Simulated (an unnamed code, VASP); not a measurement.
# SnTe in VASP and in the unnamed code

INCAR

```
PREC     = Accurate       # precision mode
ENCUT    = 500            # plane-wave cutoff, eV
EDIFF    = 1E-6           # SCF threshold, eV
ISMEAR   = -1             # smearing method
SIGMA    = 0.01           # smearing width, eV
LREAL    = F              # projectors in reciprocal space
LASPH    = T              # aspherical terms in the spheres
NELM     = 200            # most SCF steps
ALGO     = Normal         # electronic algorithm
ISIF     = 2              # what is computed and relaxed
LWAVE    = F              # write WAVECAR
LCHARG   = T              # write CHGCAR
MAGMOM   = 0 0 0 0 0 0    # initial moments
LORBIT   = 11             # projections on sites
LSORBIT  = T              # spin-orbit coupling
GGA_COMPAT= F            
LORBMOM  = T            
GGA      = PS             # functional
LVHAR    = T            
NBANDS   = 32             # bands
```

File KPOINTS:

```
Automatic mesh
0
Gamma
  10 10 10
```

The input POSCAR:

```
SnTe
1.0
    3.1037126016      3.1037126016      0.0000000000
   -3.1037126016      3.1037126016      0.0000000000
    0.0000000000      3.1037126016      3.1037126016
Sn Te
1 1
Direct
    0.0000000000      0.0000000000      0.0000000000
    0.5000000000      0.5000000000      0.0000000000
```

Input for the unnamed code:

```yaml
crystal:
  lattice:
    - [3.1037126016, 3.1037126016, 0.0]
    - [-3.1037126016, 3.1037126016, 0.0]
    - [0.0, 3.1037126016, 3.1037126016]
  atoms:
    - { symbol: Sn, position: [0.0, 0.0, 0.0] }
    - { symbol: Te, position: [0.5, 0.5, 0.0] }
kpoints:
  mp_grid: { grid: [10, 10, 10] }
scf:
  occupations: { method: fermi_dirac, width: 0.01 }
  convergence: { dr2_threshold: 1.0e-10 }
hamiltonian:
  xc: pbesol
  pseudopotentials: { kind: all_electron, lapw: { basis_error: 0.0005 } }
magnetization:
  noncollinear: true
  spin_orbit: true
output:
  forces: true
  stress: true
  eigenstates:
    kpoints:
      - [0.0, 0.0, 0.0]
      - [0.5, 0.0, 0.0]
      - [0.0, 0.5, 0.5]
      - [0.0, -0.5, 0.0]
      - [0.5, 0.0, 0.5]
      - [-0.5, -0.5, -0.5]
      - [-0.5, 0.5, 0.0]
      - [0.0, 0.0, -0.5]
  eigenvalues: true
```

Alike in both runs: task single point; functional PBEsol; k mesh 10 × 10 × 10; occupations fermi-dirac, width 0.01 eV; non-collinear spin, spin-orbit coupling.

|  | VASP | unnamed code |
| --- | --- | --- |
| version | VASP 6.6.1 | unnamed code |
| potentials or method | VASP PAW PBE potentials, release 64 (Sn_d, Te), cutoff 500 eV | all-electron LAPW |

VASP gave:

* pressure (GPa): 2.1

What did the unnamed code give for the same quantities?

Pressure (GPa): 2.0.

VASP's potentials were made for PBE, not for PBEsol. The unnamed code ran all-electron here, and VASP with PAW potentials.

Cost of the runs:

- unnamed code: 71 s of wall time on 1 thread of an Intel Xeon 6975P-C (Granite Rapids), started by `dft run input.yaml --threads 1 --pin off --max-ram 3072MiB --backend cpu --events-out ev --progress --plain --runs-dir out`.

Each run was timed once on a host shared with other jobs, which can slow it. A run may also have computed things that aren't shown. The unnamed code was a development build. These times show the scale of the cost.
